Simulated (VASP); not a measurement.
Os, 2 atoms in the cell. The structure is monoclinic, space group C2/m (No. 12). Conventional cell: a = 4.736 Å, b = 2.734 Å, c = 4.320 Å, α = 90.00°, β = 90.00°, γ = 90.00°. Within 3.3 Å of Os (site symmetry m) lie 12 Os at 2.51 to 2.89 Å.  This cell differs from its parent crystal: atom 1 (Os) moved by (-0.150, -0.150) A along y and z.

| Property | Result |
| --- | --- |
| Program | VASP 6.6.1 |
| Task | single point |
| Functional | PBE |
| Potentials or basis | VASP PAW PBE potentials, release 64 (Os) |
| Cutoff | 600 eV |
| k mesh | 18 × 18 × 12 |
| Occupations | gaussian, width 0.15 eV |
| Spin | no spin polarisation |
| Dipole correction | no |
| Further INCAR settings | ALGO = Normal; EDIFF = 1e-06; NBANDS = 15 |

Potentials or basis: VASP PAW PBE potentials, release 64 (Os).

Command:

```console
$ cat potpaw_PBE.64/Os/POTCAR > POTCAR
$ mpirun -np 1 vasp_std > vasp.out
```

Hardware: 1 thread of Intel Xeon 8259CL, on a shared host.

Problem. Estimate the wall time of this run.

Solution. It took 5.1 min on 1 thread of Intel Xeon 8259CL (shared host), peak memory 0.56 GiB. Counts: scf iterations 13, k points 1037.
